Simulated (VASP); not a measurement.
# TiB2 (P6/mmm) in VASP: notebook, part 2 of 2

VASP 6.6.1. The steps go on from the part before.

### Step 3. Single point, PBE

This run uses another cell than the first one, of 8.56 Å³/atom.

File INCAR:

```
ALGO     = Normal         # electronic algorithm
EDIFF    = 1E-6           # SCF threshold, eV
ENCUT    = 500            # plane-wave cutoff, eV
GGA      = PE             # functional
GGA_COMPAT= F            
ISIF     = 2              # what is computed and relaxed
ISMEAR   = 0              # smearing method
LASPH    = T              # aspherical terms in the spheres
LCHARG   = F              # write CHGCAR
LREAL    = F              # projectors in reciprocal space
LWAVE    = F              # write WAVECAR
NBANDS   = 16             # bands
NELM     = 120            # most SCF steps
PREC     = Accurate       # precision mode
SIGMA    = 0.1            # smearing width, eV
```

File KPOINTS:

```
k-points
0
Gamma
  9 9 6
```

File POSCAR:

```
TiB2
1.0
    3.0332538450      0.0000000000      0.0000000000
   -1.5166269225      2.6268748859      0.0000000000
    0.0000000000      0.0000000000      3.2228831894
Ti B
1 2
Direct
    0.0000000000      0.0000000000      0.0000000000
    0.3333333333      0.6666666667      0.5000000000
    0.6666666667      0.3333333333      0.5000000000
```

Potentials or basis: VASP PAW PBE potentials, release 64 (Ti_sv, B).

The run is started by

```sh
$ cat potpaw_PBE.64/Ti_sv/POTCAR potpaw_PBE.64/B/POTCAR > POTCAR
$ mpirun -np 1 vasp_std > vasp.out
```

OUTCAR:

```text
EDIFF = 1E-6
   ENCUT = 500
   GGA = PE
   ISIF = 2
   ISMEAR = 0
   LASPH = T
   LREAL = F
   NELM = 120
   PREC = Accurate

 ion  position               nearest neighbor table
   1  0.000  0.000  0.000-   2 2.38   3 2.38   2 2.38   3 2.38   3 2.38   3 2.38   2 2.38   2 2.38
                             3 2.38   3 2.38   2 2.38   2 2.38
   2  0.333  0.667  0.500-   3 1.75   3 1.75   3 1.75   1 2.38   1 2.38   1 2.38   1 2.38   1 2.38
                             1 2.38
   3  0.667  0.333  0.500-   2 1.75   2 1.75   2 1.75   1 2.38   1 2.38   1 2.38   1 2.38   1 2.38
                             1 2.38

  LATTYP: Found a hexagonal cell.
 ALAT       =     3.0332538450
 C/A-ratio  =     1.0625168067

  Lattice vectors:

 A1 = (   3.0332538450,   0.0000000000,   0.0000000000)
 A2 = (  -1.5166269225,   2.6268748859,   0.0000000000)
 A3 = (   0.0000000000,   0.0000000000,   3.2228831894)

Analysis of symmetry for initial positions (statically):
=====================================================================
 Subroutine PRICEL returns:
 Original cell was already a primitive cell.

 Routine SETGRP: Setting up the symmetry group for a
 hexagonal supercell.

 Subroutine GETGRP returns: Found 24 space group operations
 (whereof 24 operations were pure point group operations)
 out of a pool of 24 trial point group operations.

The static configuration has the point symmetry D_6h.

Analysis of symmetry for dynamics (positions and initial velocities):
=====================================================================
 Subroutine PRICEL returns:
 Original cell was already a primitive cell.

 Routine SETGRP: Setting up the symmetry group for a
[... 122 lines left out ...]
   EFERMI =   0.00;   METHOD = LEGACY
   ISMEAR =     0;   SIGMA  =   0.10  broadening in eV -4-tet -1-fermi 0-gaus
   EFERMI_NEDOS =   21; number of points for ismear=-14 and -15
   IALGO  =     38    algorithm
   IMIX   =      4    mixing-type and parameters
     AMIX     =   0.40;   BMIX     =  1.00
     AMIX_MAG =   1.60;   BMIX_MAG =  1.00
  volume/ion in A,a.u.               =       8.56        57.77
  Fermi-wavevector in a.u.,A,eV,Ry     =   1.454236  2.748107 28.773616  2.114801
  Thomas-Fermi vector in A             =   2.571410
   LORBIT       =      0    0 simple, 1 ext, 2 COOP (PROOUT), +10 PAW based schemes
   GGA     = PE    functional components
   LHFCALC =     F    Hartree Fock is set to
   AEXX    =    0.0000 exact exchange contribution
   IVDW    =     0    specifies the selected vdW correction
   LEPSILON=     F    determine dielectric tensor
   LRPA    =     F    only Hartree local field effects (RPA)
 non-spin polarized calculation
 Gauss-broadening in eV      SIGMA  =   0.10
  energy-cutoff  :      500.00
  volume of cell :       25.68
 maximum number of plane-waves:       678
 NGX is ok and might be reduce to    24

 number of electron      18.0000001 magnetization

 Free energy of the ion-electron system (eV)
  ---------------------------------------------------
  ext. energy  EPLUGINS =         0.00000000
  ---------------------------------------------------
  free energy    TOTEN  =       -24.42928431 eV

  energy without entropy =      -24.42854765  energy(sigma->0) =      -24.42891598

 E-fermi :  10.0485     XC(G=0): -12.7648

 val. band max:        9.9026302823   @ k =   0.1111   0.0000   0.5000
 cond. band min:      10.1241698043   @ k =   0.2222   0.2222   0.0000
 fundamental gap:      0.2215395220
 Fermi energy:        10.0484639855

 k-point     1 :       0.0000    0.0000    0.0000
  band No.  band energies     occupation
      1     -46.9655      2.00000
      2     -23.3157      2.00000
      3     -23.0049      2.00000
      4     -23.0049      2.00000
      5      -3.5096      2.00000
      6       7.3702      2.00000
[... 433 lines left out ...]
      3     -23.2756      2.00000
      4     -23.2756      2.00000
      5       1.6088      2.00000
      6       1.6088      2.00000
[... 8 lines left out ...]
     15      20.4287      0.00000
     16      20.6665      0.00000

 [... further k-points ...]

------------------------ aborting loop because EDIFF is reached ----------------------------------------

  FORCE on cell =-STRESS in cart. coord.  units (eV):
  Direction    XX          YY          ZZ          XY          YZ          ZX
  --------------------------------------------------------------------------------------
  -------------------------------------------------------------------------------------
  Total        0.0212835      0.0212835     -0.0039042      0.0000000      0.0000000     -0.0000000
  in kB        1.3278874      1.3278874     -0.2435830      0.0000000      0.0000000     -0.0000000
  external PRESSURE =       0.8040640 kB  Pullay stress =       0.0000000 kB

 VOLUME and BASIS-vectors are now :
 -----------------------------------------------------------------------------
  energy-cutoff  :      500.00
  volume of cell :       25.68
      direct lattice vectors                 reciprocal lattice vectors
     3.033253845  0.000000000  0.000000000     0.329678969  0.190340241  0.000000000
    -1.516626922  2.626874886  0.000000000     0.000000000  0.380680483  0.000000000
     0.000000000  0.000000000  3.222883189     0.000000000  0.000000000  0.310281180

 POSITION                                       TOTAL-FORCE (eV/Angst)
 -----------------------------------------------------------------------------------
      0.00000      0.00000      0.00000        -0.000000      0.000000     -0.000000
     -0.00000      1.75125      1.61144        -0.000000      0.000000      0.000000
      1.51663      0.87562      1.61144         0.000000      0.000000     -0.000000
 -----------------------------------------------------------------------------------
    total drift:                               -0.000000      0.000000      0.000000

  FREE ENERGIE OF THE ION-ELECTRON SYSTEM (eV)
  ---------------------------------------------------
  free  energy   TOTEN  =       -24.4292843070 eV

  energy  without entropy=      -24.4285476517  energy(sigma->0) =      -24.42891598
```

stdout:

```text
POSCAR found type information on POSCAR TiB
 POSCAR found :  2 types and       3 ions
 scaLAPACK will be used
 LDA part: xc-table for (Slater+PW92), standard interpolation
 POSCAR, INCAR and KPOINTS ok, starting setup
 FFT: planning ... GRIDC
 FFT: planning ... GRID_SOFT
 FFT: planning ... GRID
 WAVECAR not read
 entering main loop
```

It took 22 s on 1 thread of Intel Xeon Platinum 8259CL at 2.50GHz (Skylake/Cascade Lake), shared host; peak memory 0.14 GiB.

Results:

```yaml
Free_energy: -24.4293 eV
Pressure: 0.1 GPa
Band_gap_on_the_k_mesh: zero (bands 9 and 10 overlap by 0.37 eV)
```

Stress tensor (GPa, compression positive):
```
 0.13  0.00  0.00
 0.00  0.13  0.00
 0.00  0.00 -0.02
```

Levels at points of the mesh, in eV from the Fermi level:
| k point | band 5 | band 6 | band 7 | band 8 | band 9 | band 10 | band 11 | band 12 | band 13 | band 14 |
| --- | --- | --- | --- | --- | --- | --- | --- | --- | --- | --- |
| (0.00, 0.00, 0.00) | -13.56 | -2.68 | -2.68 | -2.35 | -2.16 | 1.83 | 1.83 | 3.61 | 3.61 | 5.68 |
| (0.00, 0.00, 0.50) | -11.63 | -7.66 | -0.62 | -0.62 | -0.26 | -0.26 | 0.38 | 0.38 | 1.61 | 6.46 |

### Step 4. Relaxation of cell and atoms, PBE

File INCAR:

```
SYSTEM = TiB2
ALGO = Normal ; EDIFF = 1E-7
EDIFFG = -0.05 ; ENCUT = 500
GGA = PE ; GGA_COMPAT = .FALSE.
IBRION = 2 ; ISIF = 3
ISMEAR = 0 ; LASPH = .TRUE.
LCHARG = .FALSE. ; LREAL = .FALSE.
LWAVE = .FALSE. ; NELM = 120
NELMIN = 4 ; NSW = 80
PREC = Accurate ; SIGMA = 0.1
```

File KPOINTS:

```
k-points
0
G
  9 9 6
  0 0 0
```

File POSCAR:

```
TiB2
1.0
    3.0795141415      0.0000000000      0.0000000000
   -1.5397570708      2.6669374779      0.0000000000
    0.0000000000      0.0000000000      3.4404160239
Ti B
1 2
Direct
    0.0000000000      0.0000000000      0.0000000000
    0.3333333333      0.6666666667      0.5000000000
    0.6666666667      0.3333333333      0.5000000000
```

The run is started by

```sh
$ cat potpaw_PBE.64/Ti_sv/POTCAR potpaw_PBE.64/B/POTCAR > POTCAR
$ mpirun -np 1 vasp_std > vasp.out
```

Run time: 66 s. Hardware: 1 thread of Intel Xeon Platinum 8259CL at 2.50GHz (Skylake/Cascade Lake), shared host; peak memory 0.16 GiB.

The run converged. Its results:

- Free energy: -24.4309 eV
- Relaxed volume: 8.55 Å³/atom
- Relaxed cell: a = 3.036 Å, b = 3.036 Å, c = 3.216 Å, α = 90.00°, β = 90.00°, γ = 120.00°
- Space group after relaxing (to 0.1 Å): P6/mmm (No. 191)
- Energy gained by relaxing: 66.5 meV/atom
- Ionic steps: 4
- Pressure after relaxing: 0.1 GPa
- Band gap on the k mesh: zero (bands 9 and 10 overlap by 0.37 eV)

Stress tensor (GPa, compression positive):
```
-0.26  0.00  0.00
 0.00 -0.26  0.00
 0.00  0.00  0.78
```

The path:
```csv
step,energy change (eV),largest force (eV/Å),pressure (GPa),volume (Å³)
1,0.0000,0.0000,-18.34,28.26
2,-0.1003,0.0000,19.38,24.06
3,-0.1818,0.0000,1.75,25.62
4,-0.1994,0.0000,0.09,25.66
```

Final structure:
```cif
data_structure
_symmetry_space_group_name_H-M 'P 1'
_symmetry_Int_Tables_number 1
_cell_length_a 3.0357
_cell_length_b 3.0357
_cell_length_c 3.2157
_cell_angle_alpha 90.000
_cell_angle_beta 90.000
_cell_angle_gamma 120.000
_cell_volume 25.66
loop_
_atom_site_label
_atom_site_type_symbol
_atom_site_fract_x
_atom_site_fract_y
_atom_site_fract_z
_atom_site_occupancy
Ti1 Ti 0.00000 0.00000 0.00000 1
B1 B 0.33333 0.66667 0.50000 1
B2 B 0.66667 0.33333 0.50000 1
```

Levels at points of the mesh, in eV from the Fermi level:
| k point | band 6 | band 7 | band 8 | band 9 | band 10 | band 11 | band 12 | band 13 |
| --- | --- | --- | --- | --- | --- | --- | --- | --- |
| (0.00, 0.00, 0.00) | -2.70 | -2.70 | -2.32 | -2.16 | 1.83 | 1.83 | 3.63 | 3.63 |
| (0.00, 0.00, 0.50) | -7.66 | -0.64 | -0.64 | -0.28 | -0.28 | 0.38 | 0.38 | 1.64 |

### Step 5. The runs side by side

```csv
task,cell,k mesh,gap on the mesh (eV),pressure (GPa)
single point,"a = 3.080, b = 3.080, c = 3.440 Å, angles 90.0, 90.0, 120.0°, 3 atoms",6 × 6 × 6,none,-18.0
single point,"a = 3.033, b = 3.033, c = 3.223 Å, angles 90.0, 90.0, 120.0°, 3 atoms",9 × 9 × 6,none,0.1
relaxation of cell and atoms,"relaxed from a = 3.080, b = 3.080, c = 3.440 Å, angles 90.0, 90.0, 120.0°, 3 atoms",9 × 9 × 6,none,0.1
```

Alike in all rows: level PBE; potentials or basis VASP PAW PBE potentials, release 64 (Ti_sv, B); no spin polarisation; cutoff (eV) 500; smearing gaussian 0.1 eV.

Caveats: some runs use coarse meshes.

Total energies depend on the potentials used, so only differences within one code and one set of settings carry meaning.

The gap in the log of VASP goes by the Fermi energy; the results here count the filled bands.